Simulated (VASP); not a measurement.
A run of VASP 6.6.1:

The input INCAR:

```
ALGO = Normal ; EDIFF = 1E-6
ENCUT = 500 ; GGA_COMPAT = F
ISIF = 2 ; ISMEAR = 0
ISPIN = 2 ; LASPH = T
LCHARG = F ; LDAU = T
LDAUJ = 0 0 ; LDAUL = 2 -1
LDAUPRINT = 1 ; LDAUTYPE = 2
LDAUU = 2 0 ; LMAXMIX = 4
LORBIT = 11 ; LREAL = F
LWAVE = F ; MAGMOM = 0 0
NBANDS = 19 ; NELM = 200
NUPDOWN = 0.0 ; PREC = Accurate
SIGMA = 0.05
```

File KPOINTS:

```
k-points
0
Gamma
  6 6 6
```

File POSCAR:

```
PtSe
1.0
    0.0000000000      2.7984111300      2.7984111300
    2.7984111300      0.0000000000      2.7984111300
    2.7984111300      2.7984111300      0.0000000000
Pt Se
1 1
Direct
    0.5000000000      0.5000000000      0.5000000000
    0.0000000000      0.0000000000      0.0000000000
```

Potentials or basis: VASP PAW LDA potentials, release 64 (Pt, Se).

Launch:

```sh
$ cat potpaw_LDA.64/Pt/POTCAR potpaw_LDA.64/Se/POTCAR > POTCAR
$ mpirun -np 1 vasp_std > vasp.out
```

Hardware: 1 thread of Intel Xeon 8481C, with other jobs on the host.

Problem. How long does it take, and how much memory?

Solution. It took 29 s on 1 thread of Intel Xeon 8481C (shared host), peak memory 0.17 GiB. Counts: scf iterations 12, k points 16.
